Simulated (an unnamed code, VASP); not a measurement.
## Two plane-wave programs on WS2

```
W S
1.0
     3.18000    0.00000    0.00000
    -1.59000    2.75396    0.00000
     0.00000    0.00000   12.50000
W S
2 4
Direct
  0.33333 0.66667 0.25000
  0.66667 0.33333 0.75000
  0.33333 0.66667 0.62500
  0.66667 0.33333 0.12500
  0.33333 0.66667 0.87500
  0.66667 0.33333 0.37500
```

Alike in both runs: task electric field gradients; functional PBEsol; k mesh 14 × 14 × 3; occupations fermi-dirac, width 0.02 eV; collinear spin.

|  | VASP | unnamed code |
| --- | --- | --- |
| version | VASP 6.6.1 | unnamed code |
| potentials or method | VASP PAW PBE potentials, release 64 (W_sv, S) | plane-wave PAW, scalar-relativistic |
| plane-wave cutoff (eV) | 400 | 420 |
| valence electrons in the cell | 52 | 52 |

```csv
,VASP,unnamed code,unnamed code less VASP
gap on the k mesh at the Fermi level (eV),1.06,1.04,-0.016
pressure (GPa),-2.6,-2.6,-0.03
"traceless stress, the component that is largest in VASP (GPa)",1.63,1.61,-0.020
rms of the force components (eV/Å),0.063,0.068,+0.0054
net moment per atom (μB),0.00,0.00,0.000
size of Vzz on the site where it differs most (V/Å²),158.4,175.1,+16.64
```

VASP's potentials were made for PBE, not for PBEsol, and the unnamed code warns of the same on its side. Atom by atom the forces differ by 0.005 eV/Å (rms over components). The unnamed code's warnings: seeded moment not kept.

Spin-orbit coupling is off throughout.

How long it took:

- unnamed code: 21 s of wall time on 2 threads of an Intel Xeon at 2.3 GHz, started by `dft run input.yaml --threads 2 --pin off --max-ram 3072MiB --backend cpu --events-out ev --progress --plain --runs-dir out`.

Each time is that of a single run on a shared host, so it is rough. A run may also have computed things that aren't shown. The unnamed code was a development build.
